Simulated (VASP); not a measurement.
Input of a VASP 6.6.1 run:

Contents of INCAR:

```
SYSTEM = Te2PtWS2
PREC = Accurate
ENCUT = 400
EDIFF = 1E-6
ISMEAR = 0
SIGMA = 0.04
LREAL = .False.
LASPH = .True.
NELM = 120
ALGO = Normal
ISIF = 2
LWAVE = .False.
LCHARG = .False.
LDIPOL = .True.
IDIPOL = 3
DIPOL = 0.5 0.5 0.512
GGA = PS
IVDW = 13
NBANDS = 33
GGA_COMPAT = .False.
NELMDL = -8
```

File KPOINTS:

```
regular mesh
0
Gamma
  12 12 1
  0 0 0
```

The input POSCAR:

```
Te2PtWS2
1.0
    3.4915253030      0.0000000000      0.0000000000
   -1.7457626515      3.0237496104      0.0000000000
    0.0000000000      0.0000000000     24.3000000000
Te W S Pt
2 1 2 1
Direct
    0.6666666667      0.3333333333      0.3185378494
    0.6666666667      0.3333333333      0.4673246259
    0.3333333333      0.6666666667      0.3928943846
    0.3333333333      0.6666666667      0.5804626928
    0.6666666667      0.3333333333      0.6825061606
    0.0000000000      0.0000000000      0.6311137929
```

Potentials or basis: VASP PAW PBE potentials, release 64 (Te, W_sv, S, Pt).

The run is started by

```console
$ cat potpaw_PBE.64/Te/POTCAR potpaw_PBE.64/W_sv/POTCAR potpaw_PBE.64/S/POTCAR potpaw_PBE.64/Pt/POTCAR > POTCAR
$ mpirun -np 1 vasp_std > vasp.out
```

Estimate the largest force.

0.036 eV/Å.

Estimate the band gap on the k mesh.

0.86 eV (least direct gap 1.12 eV).

Estimate the dispersion energy per atom.

-0.247 eV.

Forces in eV/Å, atoms in the order of the input:
```
Te   0.000  0.000 -0.036
Te   0.000  0.000  0.035
W    0.000  0.000 -0.004
S    0.000  0.000  0.026
S    0.000  0.000 -0.026
Pt   0.000  0.000  0.004
```

Caveat: the PAW data sets were made with another functional, which shifts forces and pressure a little; spin-orbit coupling is left out, which moves the levels of the heavy elements.

The PBEsol+D4 single point behind this (6 atoms in its input) took 4.7 min of wall time on one MPI rank of Intel Xeon (Emerald Rapids). The host was shared, so the time is rough.
